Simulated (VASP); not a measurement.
# SnSe2 (P1) in VASP: single point with PBE

Aim: the single point of SnSe2 with PBE.

Everything below comes from runs of VASP 6.6.1. Logs are shortened: lines on timing, memory, paths and dates and some standing lists are left out, and cuts for length are marked.

## Step 1: The cell of the first run

The typed cell holds 3 atoms: a = 3.811 Å, b = 3.811 Å, c = 6.137 Å, α = 90.00°, β = 90.00°, γ = 120.00°.

## Step 2: Single point, PBE (atom 2 (Se) moved by (-0.225, -0.225) A along x and y)

Input file INCAR:

```
PREC = Accurate
ENCUT = 520
EDIFF = 1E-6
ISMEAR = 0
SIGMA = 0.05
LREAL = F
LASPH = T
NELM = 60
ALGO = Normal
ISIF = 2
LWAVE = F
LCHARG = F
GGA = PE
NBANDS = 20
```

Input file KPOINTS:

```
Automatic mesh
0
Gamma
  12 12 6
```

Input file POSCAR:

```
SnSe2
1.0
    3.8109987816      0.0000000000      0.0000000000
   -1.9054993908      3.3004217586      0.0000000000
    0.0000000000      0.0000000000      6.1370000000
Sn Se
1 2
Direct
    0.0000000000      0.0000000000      0.0000000000
    0.2402071397      0.5984935614      0.2500000000
    0.6666666667      0.3333333333      0.7500000000
```

Potentials or basis: VASP PAW PBE potentials, release 64 (Sn_d, Se).

Run with:

```bash
$ cat potpaw_PBE.64/Sn_d/POTCAR potpaw_PBE.64/Se/POTCAR > POTCAR
$ mpirun -np 1 vasp_std > vasp.out
```

OUTCAR:

```text
PREC = Accurate
   ENCUT = 520
   EDIFF = 1E-6
   ISMEAR = 0
   LREAL = F
   LASPH = T
   NELM = 60
   ISIF = 2
   GGA = PE

 ion  position               nearest neighbor table
   1  0.000  0.000  0.000-   2 2.51   2 2.63   3 2.68   3 2.68   3 2.68   2 2.94
   2  0.240  0.598  0.250-   1 2.51   1 2.63   1 2.94
   3  0.667  0.333  0.750-   1 2.68   1 2.68   1 2.68

  LATTYP: Found a hexagonal cell.
 ALAT       =     3.8109987816
 C/A-ratio  =     1.6103390087

  Lattice vectors:

 A1 = (   3.8109987816,   0.0000000000,   0.0000000000)
 A2 = (  -1.9054993908,   3.3004217586,   0.0000000000)
 A3 = (   0.0000000000,   0.0000000000,   6.1370000000)

Analysis of symmetry for initial positions (statically):
=====================================================================
 Subroutine PRICEL returns:
 Original cell was already a primitive cell.

 Routine SETGRP: Setting up the symmetry group for a
 hexagonal supercell.

 Subroutine GETGRP returns: Found  1 space group operations
 (whereof  1 operations were pure point group operations)
 out of a pool of 24 trial point group operations.

The static configuration has the point symmetry C_1 .

Analysis of symmetry for dynamics (positions and initial velocities):
=====================================================================
 Subroutine PRICEL returns:
 Original cell was already a primitive cell.

 Routine SETGRP: Setting up the symmetry group for a
 hexagonal supercell.

 Subroutine GETGRP returns: Found  1 space group operations
 (whereof  1 operations were pure point group operations)
 out of a pool of 24 trial point group operations.

The dynamic configuration has the point symmetry C_1 .

 Subroutine INISYM returns: Found  1 space group operations
 (whereof  1 operations are pure point group operations),
 and found     1 'primitive' translations

----------------------------------------------------------------------------------------

                                     Primitive cell

  volume of cell :      77.1906

  direct lattice vectors                    reciprocal lattice vectors
     3.810998782  0.000000000  0.000000000     0.262398405  0.151495789  0.000000000
[... 80 lines left out ...]
   ISTART =      0    job   : 0-new  1-cont  2-samecut
   ICHARG =      2    charge: 1-file 2-atom 10-const
   ISPIN  =      1    spin polarized calculation?
   LNONCOLLINEAR =      F non collinear calculations
   LSORBIT =      F    spin-orbit coupling
   LASPH  =      T    aspherical Exc in radial PAW
   ENCUT  =  520.0 eV  38.22 Ry    6.18 a.u.   7.09  7.09 11.41*2*pi/ulx,y,z
   NELM   =     60;   NELMIN=  2; NELMDL= -5     # of ELM steps
   EDIFF  = 0.1E-05   stopping-criterion for ELM
   LREAL  =      F    real-space projection
   EDIFFG = 0.1E-04   stopping-criterion for IOM
   NSW    =      0    number of steps for IOM
   IBRION =     -1    ionic relax: 0-MD 1-quasi-New 2-CG
   NFREE  =      0    steps in history (QN), initial steepest desc. (CG)
   ISIF   =      2    stress and relaxation
   ISYM   =      2    0-nonsym 1-usesym 2-fastsym
   POTIM  = 0.5000    time-step for ionic-motion
   TEBEG  =    0.0;   TEEND  =   0.0 temperature during run
   PSTRESS=    0.0 pullay stress
   NELECT =      26.0000    total number of electrons
   NUPDOWN=      -1.0000    fix difference up-down
   EMIN   =  10.00;   EMAX   =-10.00  energy-range for DOS
   EFERMI =   0.00;   METHOD = LEGACY
   ISMEAR =     0;   SIGMA  =   0.05  broadening in eV -4-tet -1-fermi 0-gaus
   EFERMI_NEDOS =   21; number of points for ismear=-14 and -15
   IALGO  =     38    algorithm
   IMIX   =      4    mixing-type and parameters
     AMIX     =   0.40;   BMIX     =  1.00
     AMIX_MAG =   1.60;   BMIX_MAG =  1.00
  volume/ion in A,a.u.               =      25.73       173.64
  Fermi-wavevector in a.u.,A,eV,Ry     =   1.139054  2.152501 17.652812  1.297445
  Thomas-Fermi vector in A             =   2.275758
   LORBIT       =      0    0 simple, 1 ext, 2 COOP (PROOUT), +10 PAW based schemes
   GGA     = PE    functional components
   LHFCALC =     F    Hartree Fock is set to
   AEXX    =    0.0000 exact exchange contribution
   IVDW    =     0    specifies the selected vdW correction
   LEPSILON=     F    determine dielectric tensor
   LRPA    =     F    only Hartree local field effects (RPA)
 non-spin polarized calculation
 Gauss-broadening in eV      SIGMA  =   0.05
  energy-cutoff  :      520.00
  volume of cell :       77.19
 maximum number of plane-waves:      2109
   NGX = 15   NGY = 15   NGZ = 23

 number of electron      26.0000006 magnetization

 Free energy of the ion-electron system (eV)
  ---------------------------------------------------
  ext. energy  EPLUGINS =         0.00000000
  ---------------------------------------------------
  free energy    TOTEN  =       -11.57814159 eV

  energy without entropy =      -11.57814157  energy(sigma->0) =      -11.57814158

 E-fermi :   4.4524     XC(G=0):  -9.4534

 val. band max:        4.3041745303   @ k =   0.0000   0.0000   0.0000
 cond. band min:       4.6000885094   @ k =   0.5000  -0.0000   0.5000
 fundamental gap:      0.2959139791
 Fermi energy:         4.4524374798

 k-point     1 :       0.0000    0.0000    0.0000
  band No.  band energies     occupation
      1     -17.1507      2.00000
      2     -17.1346      2.00000
      3     -17.0963      2.00000
      4     -17.0799      2.00000
      5     -17.0780      2.00000
      6      -9.8532      2.00000
[... 541 lines left out ...]
     19      11.7574      0.00000
     20      13.6917      0.00000

 [... further k-points ...]

------------------------ aborting loop because EDIFF is reached ----------------------------------------

  FORCE on cell =-STRESS in cart. coord.  units (eV):
  Direction    XX          YY          ZZ          XY          YZ          ZX
  --------------------------------------------------------------------------------------
  -------------------------------------------------------------------------------------
  Total        2.3417377      3.0631106      4.0405250     -0.2792123      1.4668962      0.8946263
  in kB       48.6053932     63.5782960     83.8656282     -5.7953635     30.4470762     18.5689731
  external PRESSURE =      65.3497725 kB  Pullay stress =       0.0000000 kB

 VOLUME and BASIS-vectors are now :
 -----------------------------------------------------------------------------
  energy-cutoff  :      520.00
  volume of cell :       77.19
      direct lattice vectors                 reciprocal lattice vectors
     3.810998782  0.000000000  0.000000000     0.262398405  0.151495789  0.000000000
    -1.905499391  3.300421759  0.000000000     0.000000000  0.302991579  0.000000000
     0.000000000  0.000000000  6.137000000     0.000000000  0.000000000  0.162946065

 POSITION                                       TOTAL-FORCE (eV/Angst)
 -----------------------------------------------------------------------------------
      0.00000      0.00000      0.00000        -0.260247     -0.775940     -0.505201
     -0.22500      1.97528      1.53425         0.519904      0.951979      1.257010
      1.90550      1.10014      4.60275        -0.259656     -0.176040     -0.751809
 -----------------------------------------------------------------------------------
    total drift:                               -0.000024      0.000026      0.000003

  FREE ENERGIE OF THE ION-ELECTRON SYSTEM (eV)
  ---------------------------------------------------
  free  energy   TOTEN  =       -11.5781415854 eV

  energy  without entropy=      -11.5781415746  energy(sigma->0) =      -11.57814158
```

OSZICAR:

```text
N       E                     dE             d eps       ncg     rms          rms(c)
DAV:   1     0.207881456984E+03    0.20788E+03   -0.12171E+04 17892   0.148E+03
DAV:   2     0.122603735456E+02   -0.19562E+03   -0.18814E+03 18540   0.391E+02
DAV:   3    -0.110476019049E+02   -0.23308E+02   -0.22781E+02 21132   0.115E+02
DAV:   4    -0.118569650359E+02   -0.80936E+00   -0.80801E+00 20696   0.226E+01
DAV:   5    -0.118764256168E+02   -0.19461E-01   -0.19459E-01 24140   0.366E+00    0.538E+00
DAV:   6    -0.116018264671E+02    0.27460E+00   -0.53877E-01 26616   0.780E+00    0.347E+00
DAV:   7    -0.115781163476E+02    0.23710E-01   -0.18431E-01 20296   0.279E+00    0.104E+00
DAV:   8    -0.115776084499E+02    0.50790E-03   -0.14673E-02 21544   0.120E+00    0.309E-01
DAV:   9    -0.115781022404E+02   -0.49379E-03   -0.16911E-03 19752   0.311E-01    0.899E-02
DAV:  10    -0.115781073915E+02   -0.51511E-05   -0.12726E-04 23684   0.881E-02    0.370E-02
DAV:  11    -0.115781396638E+02   -0.32272E-04   -0.46053E-05 19128   0.390E-02    0.708E-03
DAV:  12    -0.115781407144E+02   -0.10505E-05   -0.28566E-06 19252   0.129E-02    0.598E-03
DAV:  13    -0.115781415854E+02   -0.87099E-06   -0.26998E-06 16244   0.101E-02
   1 F= -.11578142E+02 E0= -.11578142E+02  d E =-.107546E-07
```

stdout:

```text
POSCAR found type information on POSCAR SnSe
 POSCAR found :  2 types and       3 ions
 scaLAPACK will be used
 LDA part: xc-table for (Slater+PW92), standard interpolation
 POSCAR, INCAR and KPOINTS ok, starting setup
 FFT: planning ... GRIDC
 FFT: planning ... GRID_SOFT
 FFT: planning ... GRID
 WAVECAR not read
 entering main loop
```

It took 7.2 min on 1 thread of AMD EPYC 7R13 (Zen 3), shared host; peak memory 0.66 GiB.

What came out:

```
Free energy            : -11.5781 eV
Pressure               : 6.5 GPa
Largest force          : 1.660 eV/Å
Band gap on the k mesh : 0.30 eV (least direct gap 0.92 eV)
```

Forces in eV/Å, atoms in the order of the input:
```
Sn  -0.260 -0.776 -0.505
Se   0.520  0.952  1.257
Se  -0.260 -0.176 -0.752
```

Caveat: the cell differs from its parent crystal (atom 2 (Se) moved by (-0.225, -0.225) A along x and y); the cell stands under pressure; semilocal functionals underestimate gaps, and a narrow one can read as zero; spin-orbit coupling is left out, which moves the levels of the heavy elements; forces of over 1 eV/Å act on the atoms, so gaps and moduli don't describe the material at rest. A k mesh can miss the band edges.
